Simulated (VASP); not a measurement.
Wanted: the native input for a VASP 6.6.1 run.

- Task: single point
- Functional: PBEsol
- Potentials or basis: VASP PAW PBE potentials, release 64 (K_sv)
- Cutoff: 520 eV
- k mesh: 6 × 6 × 4
- Occupations: gaussian, width 0.1 eV
- Spin: no spin polarisation
- Dipole correction: no
- Further INCAR settings: ALGO = Fast; EDIFF = 1e-06; NBANDS = 16

The structure of K lies in POSCAR:

```
K
1.0
    3.3972737333      0.0000000000      0.0000000000
   -1.6986368667      2.9421253566      0.0000000000
    0.0000000000      0.0000000000      5.5482846015
K
2
Direct
    0.3333333333      0.6666666667      0.2500000000
    0.6666666667      0.3333333333      0.7500000000
```

This isn't the form of K at room conditions, which is bcc.

One way to write it, as run:

INCAR

```
ALGO = Fast
EDIFF = 1E-6
ENCUT = 520
GGA = PS
ISIF = 2
ISMEAR = 0
LASPH = True
LCHARG = True
LELF = True
LREAL = False
LVHAR = True
LWAVE = False
NBANDS = 16
NELM = 100
PREC = Accurate
SIGMA = 0.1
```

KPOINTS

```
k-points
0
Gamma
  6 6 4
```

Potentials or basis: VASP PAW PBE potentials, release 64 (K_sv).

Launch:

```sh
$ cat potpaw_PBE.64/K_sv/POTCAR > POTCAR
$ mpirun -np 1 vasp_std > vasp.out
```

Results of the run:

```
Pressure               : 17.7 GPa
Band gap on the k mesh : zero (bands 9 and 10 overlap by 2.93 eV)
```

Caveat: the cell stands under pressure; the PAW data sets were made with another functional, which shifts forces and pressure a little.

Wall time 18 s on 1 thread of Intel(R) Xeon(R) 6975P-C (Granite Rapids), on a shared host, peak memory 0.17 GiB.
